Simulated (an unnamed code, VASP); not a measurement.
# One calculation of Tl, two programs

```
CELL_PARAMETERS angstrom
3.59499 0.00000 0.00000
-1.79750 3.11336 0.00000
0.00000 0.00000 5.39058
ATOMIC_POSITIONS crystal
Tl 0.33333 0.66667 0.25000
Tl 0.66667 0.33333 0.75000
```

Alike in both runs: functional r2SCAN; k mesh 12 × 12 × 8; occupations gaussian, width 0.1 eV; no spin polarisation.

The unnamed code relaxed the structure, and its values are those at the end. VASP's run is a single point on that final structure, the one shown.

|  | VASP | unnamed code |
| --- | --- | --- |
| version | VASP 6.6.1 | unnamed code |
| potentials or method | VASP PAW PBE potentials, release 64 (Tl_d) | scalar-relativistic, plane waves, PAW |
| plane-wave cutoff (eV) | 520 | 500 |
| valence electrons in the cell | 26 | 26 |

|  | VASP | unnamed code | unnamed code less VASP |
| --- | --- | --- | --- |
| gap on the k mesh at the Fermi level (eV) | none | none | - |
| pressure (GPa) | 0.0 | 0.0 | +0.03 |

VASP's potentials were made for PBE, not for r2SCAN. A gap of «none» marks a metal or a gap that the smearing closes.

Spin-orbit coupling is off throughout.

Cost of the runs:

|  | unnamed code | VASP |
| --- | --- | --- |
| wall time | 66 s | not given |
| run on | 1 thread | 1 core |
| processor | Intel Xeon 6975P-C (Granite Rapids) | Intel Xeon Platinum 8488C (Sapphire Rapids) |
| launch command | `dft run input.yaml --threads 1 --pin off --max-ram 2560MiB --backend cpu --events-out ev --progress --plain --runs-dir out` | `mpirun -np 1 vasp_std > vasp.out` |

Each time is that of a single run on a shared host, so it is rough. The unnamed code's time covers its whole relaxation, of 10 steps. The unnamed code was a development build. These times show the scale of the cost.
